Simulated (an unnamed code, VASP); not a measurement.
Cu2O in VASP and in the unnamed code

```
O Cu
1.0
     0.00000    2.55928    2.55928
     2.55928    0.00000    2.55928
     2.55928    2.55928    0.00000
O Cu
1 2
Direct
  0.00000 0.00000 0.00000
  0.25000 0.25000 0.25000
  0.75000 0.75000 0.75000
```

Change from the starting cell: hydrostatic strain +0.5%.

Alike in both runs: task single point; functional r2SCAN; k mesh 8 × 8 × 8; occupations fermi-dirac, width 0.02 eV; no spin polarisation.

```csv
,VASP,unnamed code
version,VASP 6.6.1,unnamed code
potentials or method,"VASP PAW PBE potentials, release 64 (O, Cu)","plane waves, PAW"
plane-wave cutoff (eV),660,500
valence electrons in the cell,28,44
```

The unnamed code gave:

- pressure (GPa): -2.0

Question: What did VASP give for the same quantities?

Answer: Pressure (GPa): -1.7.

VASP's potentials were made for PBE, not for r2SCAN. VASP's potentials hold 28 valence electrons a cell and the unnamed code's 44, so a difference there can come from the potentials and not from the codes.

How long it took:

|  | VASP | unnamed code |
| --- | --- | --- |
| wall time | not given | 4.3 s |
| run on | 1 core | 4 threads |
| processor | Intel Xeon 8259CL | AMD EPYC (Zen 3) |
| launch command | `mpirun -np 1 vasp_std > vasp.out` | `dft run input.yaml --threads 4 --pin off --max-ram 4608MiB --backend cpu --events-out ev --progress --plain --runs-dir out` |

Each time is that of a single run on a host shared with other jobs, which can slow it. A run may also have computed things that aren't shown. The unnamed code was a development build. These times show the scale of the cost.
